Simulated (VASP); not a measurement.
Input of a VASP 6.6.1 run:

Contents of INCAR:

```
SYSTEM = ZnS
PREC = Accurate
ENCUT = 600
EDIFF = 1E-7
ISMEAR = 0
SIGMA = 0.01
LREAL = .FALSE.
LASPH = .TRUE.
NELM = 60
ALGO = Normal
ISIF = 3
LWAVE = .FALSE.
LCHARG = .FALSE.
GGA = PE
IBRION = 2
NSW = 80
EDIFFG = -0.001
PSTRESS = 350.0
```

The input KPOINTS:

```
regular mesh
0
G
  10 10 10
  0 0 0
```

File POSCAR:

```
ZnS
1.0
    0.0000000000      2.5671370829      2.5671370829
    2.5671370829      0.0000000000      2.5671370829
    2.5671370829      2.5671370829      0.0000000000
Zn S
1 1
Direct
    0.0000000000      0.0000000000      0.0000000000
    0.7500000000      0.7500000000      0.7500000000
```

Potentials or basis: VASP PAW PBE potentials, release 64 (Zn, S).

Run with:

```bash
$ cat potpaw_PBE.64/Zn/POTCAR potpaw_PBE.64/S/POTCAR > POTCAR
$ mpirun -np 1 vasp_std > vasp.out
```

Question: Predict the band gap on the k mesh.

Answer: 2.72 eV (least direct gap 3.28 eV).

Question: Predict the relaxed volume.

Answer: 15.35 Å³/atom.

Question: Predict the space group after relaxing (to 0.1 Å).

Answer: F-43m (No. 216).

Question: Predict the relaxed cell.

Answer: a = 3.515 Å, b = 3.515 Å, c = 3.515 Å, α = 60.00°, β = 60.00°, γ = 60.00°.

Final structure:
```xyz
2
Lattice="0.0000 2.4854 2.4854 2.4854 0.0000 2.4854 2.4854 2.4854 0.0000" Properties=species:S:1:pos:R:3 pbc="T T T"
Zn    0.0000    2.4854    2.4854
S     3.7280    3.7280    3.7280
```

Caveat: the cell is relaxed towards a set pressure, so the run minimises the enthalpy, not the energy. A k mesh can miss the band edges.

Run time: the PBE cell relaxation behind this (2 atoms in its input) took 2.5 min of wall time on one MPI rank of Intel Xeon Platinum 8259CL (Skylake/Cascade Lake). The host was shared with other jobs.
